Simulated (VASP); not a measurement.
A run of VASP 6.6.1 is set up as follows.

File INCAR:

```
SYSTEM = PdF
PREC = Accurate
ENCUT = 600
EDIFF = 1E-6
ISMEAR = -1
SIGMA = 0.1
LREAL = .FALSE.
LASPH = .TRUE.
NELM = 120
ALGO = Normal
ISIF = 2
LWAVE = .FALSE.
LCHARG = .TRUE.
GGA = PE
LELF = .TRUE.
LVHAR = .TRUE.
NBANDS = 16
GGA_COMPAT = .FALSE.
```

The input KPOINTS:

```
Automatic mesh
0
G
  12 12 12
  0 0 0
```

The input POSCAR:

```
PdF
1.0
    0.0000000000      2.3815690841      2.3815690841
    2.3815690841      0.0000000000      2.3815690841
    2.3815690841      2.3815690841      0.0000000000
Pd F
1 1
Direct
    0.0000000000      0.0000000000      0.0000000000
    0.5000000000      0.5000000000      0.5000000000
```

Potentials or basis: VASP PAW PBE potentials, release 64 (Pd, F).

Launch:

```console
$ cat potpaw_PBE.64/Pd/POTCAR potpaw_PBE.64/F/POTCAR > POTCAR
$ mpirun -np 1 vasp_std > vasp.out
```

Question: Estimate the pressure.

Answer: 4.6 GPa.

Question: What does it give for the band gap on the k mesh?

Answer: Zero (an odd number of electrons rules out a gap without spin polarisation).

Caveat: the cell stands under pressure; an odd number of electrons without spin polarisation forces a metal; a magnetic or distorted state may lie lower.

The PBE single point behind this (2 atoms in its input) took 51 s on one MPI rank of Intel Xeon 8481C. The host was shared with other jobs, which can slow a run.
